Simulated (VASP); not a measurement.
# Te2Mo (P6_3/mmc) in VASP: single point with PBE+D3(BJ)

Aim: the single point of Te2Mo with PBE+D3(BJ).

Program: VASP 6.6.1. These are calculated values, not measurements. Logs are shortened: lines on timing, memory, paths and dates and some standing lists are left out, and cuts for length are marked.

## Step 1: The cell of the first run

Symmetry: P6_3/mmc, No. 194, hexagonal system. Conventional cell: a = 3.518 Å, b = 3.518 Å, c = 13.974 Å, α = 90.00°, β = 90.00°, γ = 120.00°. Within 3.7 Å of Te (site symmetry 3m) lie 3 Mo at 2.72 Å and 7 Te at 3.52 to 3.63 Å. Within 3.6 Å of Mo (site symmetry -6m2) lie 6 Te at 2.72 Å and 6 Mo at 3.52 Å.

## Step 2: Single point, PBE+D3(BJ)

Input file INCAR:

```
PREC = Accurate
ENCUT = 520
EDIFF = 1E-6
ISMEAR = 0
SIGMA = 0.01
LREAL = F
LASPH = T
NELM = 100
ALGO = Normal
ISIF = 2
LWAVE = F
LCHARG = T
GGA = PE
IVDW = 12
LELF = T
LVHAR = T
NBANDS = 35
```

Input file KPOINTS:

```
Automatic mesh
0
Gamma
  12 12 3
```

Input file POSCAR:

```
Te2Mo
1.0
    3.5182000000      0.0000000000      0.0000000000
   -1.7591000000      3.0468505756      0.0000000000
    0.0000000000      0.0000000000     13.9736000000
Te Mo
4 2
Direct
    0.3333333333      0.6666666667      0.6201657916
    0.6666666667      0.3333333333      0.1201657916
    0.3333333333      0.6666666667      0.8798342084
    0.6666666667      0.3333333333      0.3798342084
    0.3333333333      0.6666666667      0.2500000000
    0.6666666667      0.3333333333      0.7500000000
```

Potentials or basis: VASP PAW PBE potentials, release 64 (Te, Mo_sv).

The run is started by

```bash
cat potpaw_PBE.64/Te/POTCAR potpaw_PBE.64/Mo_sv/POTCAR > POTCAR
mpirun -np 1 vasp_std > vasp.out
```

OUTCAR:

```text
PREC = Accurate
   ENCUT = 520
   EDIFF = 1E-6
   ISMEAR = 0
   LREAL = F
   LASPH = T
   NELM = 100
   ISIF = 2
   GGA = PE
   IVDW = 12
 IVDW          = 12

 ion  position               nearest neighbor table
   1  0.333  0.667  0.620-   6 2.72   6 2.72   6 2.72   3 3.63
   2  0.667  0.333  0.120-   5 2.72   5 2.72   5 2.72   4 3.63
   3  0.333  0.667  0.880-   6 2.72   6 2.72   6 2.72   1 3.63
   4  0.667  0.333  0.380-   5 2.72   5 2.72   5 2.72   2 3.63
   5  0.333  0.667  0.250-   2 2.72   4 2.72   2 2.72   4 2.72   2 2.72   4 2.72
   6  0.667  0.333  0.750-   1 2.72   3 2.72   1 2.72   3 2.72   1 2.72   3 2.72

  LATTYP: Found a hexagonal cell.
 ALAT       =     3.5182000000
 C/A-ratio  =     3.9718037633

  Lattice vectors:

 A1 = (   3.5182000000,   0.0000000000,   0.0000000000)
 A2 = (  -1.7591000000,   3.0468505756,   0.0000000000)
 A3 = (   0.0000000000,   0.0000000000,  13.9736000000)

Analysis of symmetry for initial positions (statically):
=====================================================================
 Subroutine PRICEL returns:
 Original cell was already a primitive cell.

 Routine SETGRP: Setting up the symmetry group for a
 hexagonal supercell.

 Subroutine GETGRP returns: Found 24 space group operations
 (whereof 12 operations were pure point group operations)
 out of a pool of 24 trial point group operations.

The static configuration has the point symmetry D_3d.
 The point group associated with its full space group is D_6h.

Analysis of symmetry for dynamics (positions and initial velocities):
=====================================================================
 Subroutine PRICEL returns:
 Original cell was already a primitive cell.

 Routine SETGRP: Setting up the symmetry group for a
 hexagonal supercell.

 Subroutine GETGRP returns: Found 24 space group operations
 (whereof 12 operations were pure point group operations)
 out of a pool of 24 trial point group operations.

The dynamic configuration has the point symmetry D_3d.
 The point group associated with its full space group is D_6h.

 Subroutine INISYM returns: Found 24 space group operations
 (whereof 12 operations are pure point group operations),
 and found     1 'primitive' translations

----------------------------------------------------------------------------------------

                                     Primitive cell

  volume of cell :     149.7890

  direct lattice vectors                    reciprocal lattice vectors
     3.518200000  0.000000000  0.000000000     0.284236257  0.164103880  0.000000000
    -1.759100000  3.046850576  0.000000000     0.000000000  0.328207759  0.000000000
     0.000000000  0.000000000 13.973600000     0.000000000  0.000000000  0.071563520

  length of vectors
     3.518200000  3.518200000 13.973600000     0.328207759  0.328207759  0.071563520

  position of ions in fractional coordinates (direct lattice)
     0.333333333  0.666666667  0.620165792
     0.666666667  0.333333333  0.120165792
     0.333333333  0.666666667  0.879834208
     0.666666667  0.333333333  0.379834208
     0.333333333  0.666666667  0.250000000
     0.666666667  0.333333333  0.750000000

  ion indices of the primitive-cell ions
   primitive index   ion index
                 1           1
                 2           2
                 3           3
                 4           4
                 5           5
                 6           6

----------------------------------------------------------------------------------------

 KPOINTS: Automatic mesh

Automatic generation of k-mesh.
 Grid dimensions read from file:
 generate k-points for:   12   12    3

 Generating k-lattice:

  Cartesian coordinates                     Fractional coordinates (reciprocal lattice)
     0.023686355  0.013675323  0.000000000     0.083333333  0.000000000  0.000000000
     0.000000000  0.027350647  0.000000000     0.000000000  0.083333333  0.000000000
     0.000000000  0.000000000  0.023854507     0.000000000  0.000000000  0.333333333

  Length of vectors
     0.027350647  0.027350647  0.023854507

  Shift w.r.t. Gamma in fractional coordinates (k-lattice)
     0.000000000  0.000000000  0.000000000

 Subroutine IBZKPT returns following result:
 ===========================================

 Found     38 irreducible k-points:

 Following reciprocal coordinates:
            Coordinates               Weight
  0.000000  0.000000  0.000000      1.000000
  0.083333  0.000000  0.000000      6.000000
  0.166667  0.000000  0.000000      6.000000
  0.250000  0.000000  0.000000      6.000000
  0.333333  0.000000  0.000000      6.000000
  0.416667  0.000000  0.000000      6.000000
[... 16 lines left out ...]
  0.250000  0.000000  0.333333     12.000000
  0.333333  0.000000  0.333333     12.000000
 [... further k-points ...]
   k-points           NKPTS =     38   k-points in BZ     NKDIM =     38   number of bands    NBANDS=     35
   number of dos      NEDOS =    301   number of ions     NIONS =      6
   total plane-waves  NPLWV =  84672
   dimension x,y,z NGX =    28 NGY =   28 NGZ =  108
   dimension x,y,z NGXF=    56 NGYF=   56 NGZF=  216
   ions per type =               4   2
   NGX,Y,Z   is equivalent  to a cutoff of  13.23, 13.23, 12.85 a.u.
   NGXF,Y,Z  is equivalent  to a cutoff of  26.46, 26.46, 25.70 a.u.
 SYSTEM =  unknown system
   PREC   = accura    normal or accurate (medium, high low for compatibility)
   ISTART =      0    job   : 0-new  1-cont  2-samecut
   ICHARG =      2    charge: 1-file 2-atom 10-const
   ISPIN  =      1    spin polarized calculation?
   LNONCOLLINEAR =      F non collinear calculations
   LSORBIT =      F    spin-orbit coupling
   LASPH  =      T    aspherical Exc in radial PAW
   ENCUT  =  520.0 eV  38.22 Ry    6.18 a.u.   6.54  6.54 25.98*2*pi/ulx,y,z
   NELM   =    100;   NELMIN=  2; NELMDL= -5     # of ELM steps
   EDIFF  = 0.1E-05   stopping-criterion for ELM
   LREAL  =      F    real-space projection
   EDIFFG = 0.1E-04   stopping-criterion for IOM
   NSW    =      0    number of steps for IOM
   IBRION =     -1    ionic relax: 0-MD 1-quasi-New 2-CG
   NFREE  =      0    steps in history (QN), initial steepest desc. (CG)
   ISIF   =      2    stress and relaxation
   ISYM   =      2    0-nonsym 1-usesym 2-fastsym
   POTIM  = 0.5000    time-step for ionic-motion
   TEBEG  =    0.0;   TEEND  =   0.0 temperature during run
   PSTRESS=    0.0 pullay stress
   NELECT =      52.0000    total number of electrons
   NUPDOWN=      -1.0000    fix difference up-down
   EMIN   =  10.00;   EMAX   =-10.00  energy-range for DOS
   EFERMI =   0.00;   METHOD = LEGACY
   ISMEAR =     0;   SIGMA  =   0.01  broadening in eV -4-tet -1-fermi 0-gaus
   EFERMI_NEDOS =   21; number of points for ismear=-14 and -15
   IALGO  =     38    algorithm
   IMIX   =      4    mixing-type and parameters
     AMIX     =   0.40;   BMIX     =  1.00
     AMIX_MAG =   1.60;   BMIX_MAG =  1.00
  volume/ion in A,a.u.               =      24.96       168.47
  Fermi-wavevector in a.u.,A,eV,Ry     =   1.150578  2.174277 18.011787  1.323829
  Thomas-Fermi vector in A             =   2.287241
   LORBIT       =      0    0 simple, 1 ext, 2 COOP (PROOUT), +10 PAW based schemes
   GGA     = PE    functional components
   LHFCALC =     F    Hartree Fock is set to
   AEXX    =    0.0000 exact exchange contribution
   IVDW    =    12    specifies the selected vdW correction
   LEPSILON=     F    determine dielectric tensor
   LRPA    =     F    only Hartree local field effects (RPA)
 non-spin polarized calculation
 Gauss-broadening in eV      SIGMA  =   0.01
  energy-cutoff  :      520.00
  volume of cell :      149.79
 maximum number of plane-waves:      4095
 NGX is ok and might be reduce to    28

 number of electron      51.9999997 magnetization

 Free energy of the ion-electron system (eV)
  ---------------------------------------------------
  ext. energy  EPLUGINS =         0.00000000
  ---------------------------------------------------
  free energy    TOTEN  =       -35.99242047 eV

  energy without entropy =      -35.99242047  energy(sigma->0) =      -35.99242047

 E-fermi :   8.2530     XC(G=0): -10.4534

 val. band max:        8.1438639515   @ k =   0.0000   0.0000   0.0000
 cond. band min:       8.8920484638   @ k =   0.2500   0.1667   0.0000
 fundamental gap:      0.7481845123
 Fermi energy:         8.2529697930

 k-point     1 :       0.0000    0.0000    0.0000
  band No.  band energies     occupation
      1     -52.6674      2.00000
      2     -52.6674      2.00000
      3     -26.8327      2.00000
      4     -26.8327      2.00000
      5     -26.7057      2.00000
      6     -26.7057      2.00000
[... 27 lines left out ...]
     34      11.5226      0.00000
     35      13.8486      0.00000

 k-point     2 :       0.0833    0.0000    0.0000
  band No.  band energies     occupation
      1     -52.6667      2.00000
      2     -52.6667      2.00000
      3     -26.8308      2.00000
      4     -26.8308      2.00000
      5     -26.7144      2.00000
      6     -26.7144      2.00000
[... 27 lines left out ...]
     34      11.3331      0.00000
     35      14.2876      0.00000

 k-point     3 :       0.1667    0.0000    0.0000
  band No.  band energies     occupation
      1     -52.6650      2.00000
      2     -52.6650      2.00000
      3     -26.8256      2.00000
      4     -26.8255      2.00000
      5     -26.7382      2.00000
      6     -26.7382      2.00000
[... 27 lines left out ...]
     34      11.5350      0.00000
     35      14.5144      0.00000

 k-point     4 :       0.2500    0.0000    0.0000
  band No.  band energies     occupation
      1     -52.6625      2.00000
      2     -52.6625      2.00000
      3     -26.8184      2.00000
      4     -26.8184      2.00000
      5     -26.7705      2.00000
      6     -26.7705      2.00000
[... 27 lines left out ...]
     34      11.7510      0.00000
     35      14.3122      0.00000

 k-point     5 :       0.3333    0.0000    0.0000
  band No.  band energies     occupation
      1     -52.6601      2.00000
      2     -52.6601      2.00000
      3     -26.8113      2.00000
      4     -26.8113      2.00000
      5     -26.8026      2.00000
      6     -26.8026      2.00000
[... 638 lines left out ...]
 k-point    22 :       0.1667    0.0000    0.3333
  band No.  band energies     occupation
      1     -52.6650      2.00000
      2     -52.6650      2.00000
      3     -26.8256      2.00000
      4     -26.8256      2.00000
      5     -26.7382      2.00000
      6     -26.7382      2.00000
[... 27 lines left out ...]
     34      11.4755      0.00000
     35      14.7518      0.00000

 k-point    23 :       0.2500    0.0000    0.3333
  band No.  band energies     occupation
      1     -52.6625      2.00000
      2     -52.6625      2.00000
      3     -26.8184      2.00000
      4     -26.8184      2.00000
      5     -26.7705      2.00000
      6     -26.7705      2.00000
[... 27 lines left out ...]
     34      11.6498      0.00000
     35      14.2441      0.00000

 k-point    24 :       0.3333    0.0000    0.3333
  band No.  band energies     occupation
      1     -52.6601      2.00000
      2     -52.6601      2.00000
      3     -26.8113      2.00000
      4     -26.8113      2.00000
      5     -26.8026      2.00000
      6     -26.8026      2.00000
[... 27 lines left out ...]
     34      11.7551      0.00000
     35      13.2047      0.00000

 [... further k-points ...]

------------------------ aborting loop because EDIFF is reached ----------------------------------------

 Edisp (eV)   -3.21915

 E8    (eV) :    -1.4842

  FORCE on cell =-STRESS in cart. coord.  units (eV):
  Direction    XX          YY          ZZ          XY          YZ          ZX
  --------------------------------------------------------------------------------------
  -------------------------------------------------------------------------------------
  Total      -1.14077    -1.14077    -1.09936    -0.00000    -0.00000     0.00000
  in kB     -12.20193   -12.20193   -11.75896    -0.00000    -0.00000     0.00000
  external pressure =      -12.05 kB  Pullay stress =        0.00 kB

 VOLUME and BASIS-vectors are now :
 -----------------------------------------------------------------------------
  energy-cutoff  :      520.00
  volume of cell :      149.79
      direct lattice vectors                 reciprocal lattice vectors
     3.518200000  0.000000000  0.000000000     0.284236257  0.164103880  0.000000000
    -1.759100000  3.046850576  0.000000000     0.000000000  0.328207759  0.000000000
     0.000000000  0.000000000 13.973600000     0.000000000  0.000000000  0.071563520

 POSITION                                       TOTAL-FORCE (eV/Angst)
 -----------------------------------------------------------------------------------
     -0.00000      2.03123      8.66595        -0.000000      0.000000     -0.013974
      1.75910      1.01562      1.67915        -0.000000      0.000000     -0.013974
     -0.00000      2.03123     12.29445        -0.000000      0.000000      0.013974
      1.75910      1.01562      5.30765        -0.000000      0.000000      0.013974
     -0.00000      2.03123      3.49340         0.000000      0.000000      0.000000
      1.75910      1.01562     10.48020        -0.000000     -0.000000      0.000000
 -----------------------------------------------------------------------------------
    total drift:                               -0.000000      0.000000     -0.000000

  FREE ENERGIE OF THE ION-ELECTRON SYSTEM (eV)
  ---------------------------------------------------
  free  energy   TOTEN  =       -39.2115716945 eV

  energy  without entropy=      -39.2115716945  energy(sigma->0) =      -39.21157169
```

Run time: 4.6 min. Hardware: 1 thread of Intel Xeon (Emerald Rapids), shared host; peak memory 0.39 GiB.

Results:

- Free energy: -39.2116 eV
- Pressure: -1.2 GPa
- Largest force: 0.014 eV/Å
- Band gap on the k mesh: 0.75 eV (least direct gap 1.05 eV)
- Dispersion energy per atom: -0.537 eV

Forces in eV/Å, atoms in the order of the input:
```
Te   0.000  0.000 -0.014
Te   0.000  0.000 -0.014
Te   0.000  0.000  0.014
Te   0.000  0.000  0.014
Mo   0.000  0.000  0.000
Mo   0.000  0.000  0.000
```

Caveat: spin-orbit coupling is left out, which moves the levels of the heavy elements. A hybrid or GW would open this gap; PBE tends to underestimate it.
